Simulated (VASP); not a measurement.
Set up this calculation in VASP 6.6.1, as the native input.

| Quantity | Value |
| --- | --- |
| Task | relaxation of cell and atoms |
| Functional | PBE |
| Potentials or basis | VASP PAW PBE potentials, release 64 (Ba_sv, Ga_d, Si, Cl) |
| Cutoff | 500 eV |
| k mesh | 4 × 4 × 3 |
| Occupations | gaussian, width 0.15 eV |
| Spin | no spin polarisation |
| Dipole correction | no |
| Further INCAR settings | ALGO = Normal; EDIFF = 1e-07; IBRION = 2; EDIFFG = -0.08; NSW = 36; ISIF = 3 |

The structure of BaGaSiCl lies in POSCAR:

```
BaGaSiCl
1.0
    4.1161936100      0.0000000000      0.0000000000
    0.0000000000      4.1161936100      0.0000000000
    0.0000000000      0.0000000000      6.2230820700
Ba Ga Si Cl
1 1 1 1
Direct
    0.5000000000      0.5000000000      0.5000000000
    0.0000000000      0.0000000000      0.0000000000
    0.5000000000      0.5000000000      0.0000000000
    0.0000000000      0.0000000000      0.5000000000
```

The cell was generated, and may not be a known phase.

The input as run:

INCAR

```
SYSTEM = BaGaSiCl
PREC = Accurate ; ENCUT = 500
EDIFF = 1E-7 ; ISMEAR = 0
SIGMA = 0.15 ; LREAL = .FALSE.
LASPH = .TRUE. ; NELM = 120
ALGO = Normal ; ISIF = 3
LWAVE = .FALSE. ; LCHARG = .FALSE.
GGA = PE ; IBRION = 2
NSW = 36 ; EDIFFG = -0.08
GGA_COMPAT = .FALSE. ; NELMIN = 4
```

KPOINTS

```
Automatic mesh
0
G
  4 4 3
  0 0 0
```

Potentials or basis: VASP PAW PBE potentials, release 64 (Ba_sv, Ga_d, Si, Cl).

Command:

```bash
$ cat potpaw_PBE.64/Ba_sv/POTCAR potpaw_PBE.64/Ga_d/POTCAR potpaw_PBE.64/Si/POTCAR potpaw_PBE.64/Cl/POTCAR > POTCAR
$ mpirun -np 1 vasp_std > vasp.out
```

Results of the run:

- Relaxed volume: 30.13 Å³/atom
- Relaxed cell: a = 4.192 Å, b = 4.192 Å, c = 6.860 Å, α = 90.00°, β = 90.00°, γ = 90.00°
- Space group after relaxing (to 0.1 Å): P4/mmm (No. 123)
- Energy gained by relaxing: 60.1 meV/atom
- Ionic steps: 6
- Pressure after relaxing: -0.1 GPa
- Band gap on the k mesh: zero (bands 17 and 18 overlap by 1.82 eV)

Caveat: the k points lie up to 0.37 Å⁻¹ apart in the final cell, too coarse for converged energies and pressures of a metal; spin-orbit coupling is left out, which moves the levels of the heavy elements.

Wall time 2.2 min on 1 thread of Intel Xeon 8481C, on a shared host, peak memory 0.23 GiB.
